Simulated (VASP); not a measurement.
# Fe (Fm-3m) in VASP: notebook, part 2 of 3

VASP 6.6.1. Earlier steps stand in the parts before.

### 3 Single point, RPBE (volume scaled by 1.08)

INCAR

```
SYSTEM = Fe
PREC     = Accurate       ! precision mode
ENCUT    = 520            ! plane-wave cutoff, eV
EDIFF    = 1E-6           ! SCF threshold, eV
ISMEAR   = -1             ! smearing method
SIGMA    = 0.1            ! smearing width, eV
LREAL    = .False.        ! projectors in reciprocal space
LASPH    = .True.         ! aspherical terms in the spheres
NELM     = 80             ! most SCF steps
ALGO     = Normal         ! electronic algorithm
ISIF     = 2              ! what is computed and relaxed
LWAVE    = .False.        ! write WAVECAR
LCHARG   = .False.        ! write CHGCAR
GGA      = RP             ! functional
NBANDS   = 10             ! bands
```

KPOINTS

```
regular mesh
0
Gamma
  17 17 17
  0 0 0
```

POSCAR

```
Fe
1.0
    0.0000000000      1.7830391310      1.7830391310
    1.7830391310      0.0000000000      1.7830391310
    1.7830391310      1.7830391310      0.0000000000
Fe
1
Direct
    0.0000000000      0.0000000000      0.0000000000
```

Potentials or basis: VASP PAW PBE potentials, release 64 (Fe).

On the command line:

```bash
> cat potpaw_PBE.64/Fe/POTCAR > POTCAR
> mpirun -np 1 vasp_std > vasp.out
```

OUTCAR:

```text
SYSTEM = Fe
   PREC = Accurate
   ENCUT = 520
   EDIFF = 1E-6
   ISMEAR = -1
   LREAL = .False.
   LASPH = .True.
   NELM = 80
   ISIF = 2
   GGA = RP

 ion  position               nearest neighbor table
   1  0.000  0.000  0.000-

  LATTYP: Found a face centered cubic cell.
 ALAT       =     3.5660782620

  Lattice vectors:

 A1 = (   0.0000000000,   1.7830391310,   1.7830391310)
 A2 = (   1.7830391310,   0.0000000000,   1.7830391310)
 A3 = (   1.7830391310,   1.7830391310,   0.0000000000)

Analysis of symmetry for initial positions (statically):
=====================================================================
 Subroutine PRICEL returns:
 Original cell was already a primitive cell.

 Routine SETGRP: Setting up the symmetry group for a
 face centered cubic supercell.

 Subroutine GETGRP returns: Found 48 space group operations
 (whereof 48 operations were pure point group operations)
 out of a pool of 48 trial point group operations.

The static configuration has the point symmetry O_h .

Analysis of symmetry for dynamics (positions and initial velocities):
=====================================================================
 Subroutine PRICEL returns:
 Original cell was already a primitive cell.

 Routine SETGRP: Setting up the symmetry group for a
 face centered cubic supercell.

 Subroutine GETGRP returns: Found 48 space group operations
 (whereof 48 operations were pure point group operations)
 out of a pool of 48 trial point group operations.

The dynamic configuration has the point symmetry O_h .

 Subroutine INISYM returns: Found 48 space group operations
 (whereof 48 operations are pure point group operations),
 and found     1 'primitive' translations

----------------------------------------------------------------------------------------

                                     Primitive cell

  volume of cell :      11.3374

  direct lattice vectors                    reciprocal lattice vectors
     0.000000000  1.783039131  1.783039131    -0.280420094  0.280420094  0.280420094
     1.783039131  0.000000000  1.783039131     0.280420094 -0.280420094  0.280420094
     1.783039131  1.783039131  0.000000000     0.280420094  0.280420094 -0.280420094

  length of vectors
     2.521598121  2.521598121  2.521598121     0.485701850  0.485701850  0.485701850

  position of ions in fractional coordinates (direct lattice)
     0.000000000  0.000000000  0.000000000

  ion indices of the primitive-cell ions
   primitive index   ion index
                 1           1

----------------------------------------------------------------------------------------

 KPOINTS: regular mesh

Automatic generation of k-mesh.
 Grid dimensions read from file:
 generate k-points for:   17   17   17

 Generating k-lattice:

  Cartesian coordinates                     Fractional coordinates (reciprocal lattice)
    -0.016495300  0.016495300  0.016495300     0.058823529  0.000000000  0.000000000
     0.016495300 -0.016495300  0.016495300     0.000000000  0.058823529  0.000000000
     0.016495300  0.016495300 -0.016495300     0.000000000  0.000000000  0.058823529

  Length of vectors
     0.028570697  0.028570697  0.028570697

  Shift w.r.t. Gamma in fractional coordinates (k-lattice)
     0.000000000  0.000000000  0.000000000

 Subroutine IBZKPT returns following result:
 ===========================================

 Found    165 irreducible k-points:

 Following reciprocal coordinates:
            Coordinates               Weight
  0.000000  0.000000  0.000000      1.000000
  0.058824  0.000000  0.000000      8.000000
  0.117647  0.000000  0.000000      8.000000
  0.176471  0.000000  0.000000      8.000000
  0.235294  0.000000  0.000000      8.000000
  0.294118  0.000000  0.000000      8.000000
[... 16 lines left out ...]
 -0.176471  0.058824  0.000000     24.000000
 -0.117647  0.058824  0.000000     24.000000
 [... further k-points ...]
   k-points           NKPTS =    165   k-points in BZ     NKDIM =    165   number of bands    NBANDS=     10
   number of dos      NEDOS =    301   number of ions     NIONS =      1
   total plane-waves  NPLWV =   8000
   dimension x,y,z NGX =    20 NGY =   20 NGZ =   20
   dimension x,y,z NGXF=    40 NGYF=   40 NGZF=   40
   ions per type =               1
   NGX,Y,Z   is equivalent  to a cutoff of  13.19, 13.19, 13.19 a.u.
   NGXF,Y,Z  is equivalent  to a cutoff of  26.37, 26.37, 26.37 a.u.
 SYSTEM =  Fe
   PREC   = accura    normal or accurate (medium, high low for compatibility)
   ISTART =      0    job   : 0-new  1-cont  2-samecut
   ICHARG =      2    charge: 1-file 2-atom 10-const
   ISPIN  =      1    spin polarized calculation?
   LNONCOLLINEAR =      F non collinear calculations
   LSORBIT =      F    spin-orbit coupling
   LASPH  =      T    aspherical Exc in radial PAW
   ENCUT  =  520.0 eV  38.22 Ry    6.18 a.u.   4.69  4.69  4.69*2*pi/ulx,y,z
   NELM   =     80;   NELMIN=  2; NELMDL= -5     # of ELM steps
   EDIFF  = 0.1E-05   stopping-criterion for ELM
   LREAL  =      F    real-space projection
   EDIFFG = 0.1E-04   stopping-criterion for IOM
   NSW    =      0    number of steps for IOM
   IBRION =     -1    ionic relax: 0-MD 1-quasi-New 2-CG
   NFREE  =      0    steps in history (QN), initial steepest desc. (CG)
   ISIF   =      2    stress and relaxation
   ISYM   =      2    0-nonsym 1-usesym 2-fastsym
   POTIM  = 0.5000    time-step for ionic-motion
   TEBEG  =    0.0;   TEEND  =   0.0 temperature during run
   PSTRESS=    0.0 pullay stress
   NELECT =       8.0000    total number of electrons
   NUPDOWN=      -1.0000    fix difference up-down
   EMIN   =  10.00;   EMAX   =-10.00  energy-range for DOS
   EFERMI =   0.00;   METHOD = LEGACY
   ISMEAR =    -1;   SIGMA  =   0.10  broadening in eV -4-tet -1-fermi 0-gaus
   EFERMI_NEDOS =   21; number of points for ismear=-14 and -15
   IALGO  =     38    algorithm
   IMIX   =      4    mixing-type and parameters
     AMIX     =   0.40;   BMIX     =  1.00
     AMIX_MAG =   1.60;   BMIX_MAG =  1.00
  volume/ion in A,a.u.               =      11.34        76.51
  Fermi-wavevector in a.u.,A,eV,Ry     =   1.457473  2.754225 28.901884  2.124229
  Thomas-Fermi vector in A             =   2.574271
   LORBIT       =      0    0 simple, 1 ext, 2 COOP (PROOUT), +10 PAW based schemes
   GGA     = RP    functional components
   LHFCALC =     F    Hartree Fock is set to
   AEXX    =    0.0000 exact exchange contribution
   IVDW    =     0    specifies the selected vdW correction
   LEPSILON=     F    determine dielectric tensor
   LRPA    =     F    only Hartree local field effects (RPA)
 non-spin polarized calculation
  energy-cutoff  :      520.00
  volume of cell :       11.34
 maximum number of plane-waves:       318
   NGX =  9   NGY =  9   NGZ =  9

 number of electron       7.9999996 magnetization

 Free energy of the ion-electron system (eV)
  ---------------------------------------------------
  ext. energy  EPLUGINS =         0.00000000
  ---------------------------------------------------
  free energy    TOTEN  =        -7.48897692 eV

  energy without entropy =       -7.42017030  energy(sigma->0) =       -7.45457361

 E-fermi :   5.8403     XC(G=0): -13.0906

 val. band max:        5.8349743898   @ k =   0.2941   0.1176   0.0000
 cond. band min:       5.8456841793   @ k =   0.1765   0.0588   0.0000
 fundamental gap:      0.0107097894
 Fermi energy:         5.8402603752

 k-point     1 :       0.0000    0.0000    0.0000
  band No.  band energies     occupation
      1      -2.4161      2.00000
      2       4.4417      2.00000
      3       4.4417      2.00000
      4       4.4417      2.00000
      5       5.7683      1.34483
      6       5.7683      1.34483
      7      28.2410      0.00000
      8      33.0745      0.00000
      9      33.0745      0.00000
     10      33.0745      0.00000

 k-point     2 :       0.0588    0.0000    0.0000
  band No.  band energies     occupation
      1      -2.2802      2.00000
      2       4.3944      2.00000
      3       4.4789      2.00000
      4       4.4789      2.00000
      5       5.7509      1.41939
      6       5.7509      1.41939
      7      28.0332      0.00000
      8      31.4455      0.00000
      9      32.8633      0.00000
     10      32.8633      0.00000
[... 274 lines left out ...]
 k-point    24 :      -0.1176    0.0588    0.0000
  band No.  band energies     occupation
      1      -1.5777      2.00000
      2       4.1601      2.00000
      3       4.6449      1.99999
      4       4.6476      1.99999
      5       5.5818      1.85977
      6       5.8199      1.10134
      7      26.1149      0.00000
      8      28.4702      0.00000
      9      31.6300      0.00000
     10      33.7092      0.00000

 [... further k-points ...]
[... 5 lines left out ...]
  --------------------------------------------------------------------------------------
  -------------------------------------------------------------------------------------
  Total       -1.2051426     -1.2051426     -1.2051426      0.0000000     -0.0000000      0.0000000
  in kB     -170.3085328   -170.3085328   -170.3085328      0.0000000     -0.0000000      0.0000000
  external PRESSURE =    -170.3085328 kB  Pullay stress =       0.0000000 kB

 VOLUME and BASIS-vectors are now :
 -----------------------------------------------------------------------------
  energy-cutoff  :      520.00
  volume of cell :       11.34
      direct lattice vectors                 reciprocal lattice vectors
     0.000000000  1.783039131  1.783039131    -0.280420094  0.280420094  0.280420094
     1.783039131  0.000000000  1.783039131     0.280420094 -0.280420094  0.280420094
     1.783039131  1.783039131  0.000000000     0.280420094  0.280420094 -0.280420094

 POSITION                                       TOTAL-FORCE (eV/Angst)
 -----------------------------------------------------------------------------------
      0.00000      0.00000      0.00000         0.000000      0.000000      0.000000
 -----------------------------------------------------------------------------------
    total drift:                               -0.000000     -0.000000     -0.000000

  FREE ENERGIE OF THE ION-ELECTRON SYSTEM (eV)
  ---------------------------------------------------
  free  energy   TOTEN  =        -7.4889769162 eV

  energy  without entropy=       -7.4201702996  energy(sigma->0) =       -7.45457361
```

It took 43 s on 1 thread of AMD EPYC 7R13, shared host; peak memory 0.11 GiB.

Results:

| Property | Result |
| --- | --- |
| Free energy | -7.4890 eV |
| Pressure | -17.0 GPa |
| Band gap on the k mesh | zero (band 4 reaches 6.89 eV, above the bottom of band 5 at 5.19 eV) |

Caveat: the PAW data sets were made with another functional, which shifts forces and pressure a little; the run has no spin polarisation. Spin polarisation is off, so any magnetic state and its effect on volume and gap are missing.

(Part 2 of 3 ends here.)
